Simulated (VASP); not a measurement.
Here is a VASP 6.6.1 calculation.

File INCAR:

```
PREC = Accurate
ENCUT = 400
EDIFF = 1E-6
ISMEAR = -1
SIGMA = 0.1896
LREAL = False
LASPH = True
NELM = 120
ALGO = Normal
ISIF = 2
LWAVE = False
LCHARG = False
GGA = PE
IVDW = 12
NBANDS = 94
GGA_COMPAT = False
```

KPOINTS

```
regular mesh
0
Gamma
  3 3 3
```

Contents of POSCAR:

```
SnSe
1.0
    7.8766670000      0.1206760000      0.2300350000
    0.1206760000      7.9386640000     -0.0372480000
    0.2300350000     -0.0372480000      7.9331490000
Sn Se
8 8
Direct
    0.2961323249      0.4672957730      0.2930791746
    0.9275236238      0.7845299552      0.3786380345
    0.7853678414      0.8174444494      0.8852107487
    0.5887497115      0.1392586883      0.9141537627
    0.7516682246      0.1263151660      0.3835710629
    0.2972170995      0.0673247668      0.1998145233
    0.3029524197      0.0277789333      0.6649691105
    0.4508169798      0.5490275681      0.8038201360
    0.2095489838      0.8167098711      0.9048744587
    0.4929974655      0.7262967032      0.1813238679
    0.9932289900      0.1366946093      0.7243189859
    0.7726626407      0.5697227028      0.6412341408
    0.0032697059      0.6247519083      0.0838741653
    0.5068254695      0.3253551023      0.5226208937
    0.0726292729      0.2797568217      0.1314728239
    0.4140706448      0.7305292508      0.5143333245
```

Potentials or basis: VASP PAW PBE potentials, release 64 (Sn_d, Se).

Launch:

```sh
$ cat potpaw_PBE.64/Sn_d/POTCAR potpaw_PBE.64/Se/POTCAR > POTCAR
$ mpirun -np 1 vasp_std > vasp.out
```

(1) What does it give for the dispersion energy per atom?

(2) Estimate the pressure.

(3) Estimate the largest force.

(4) Predict the band gap on the k mesh.

## Answers

(1) -0.319 eV.

(2) 1.0 GPa.

(3) 1.868 eV/Å.

(4) 0.01 eV (least direct gap 0.05 eV).

Caveat: the smearing spreads over this small gap; the atoms stand as in a frame of molecular dynamics; semilocal functionals underestimate gaps, and a narrow one can read as zero; spin-orbit coupling is left out, which moves the levels of the heavy elements.

Timing: the PBE+D3(BJ) single point behind this (16 atoms in its input) needed 14 min on one MPI rank of virtual AMD Turin. The host was shared with other jobs, which can slow a run.
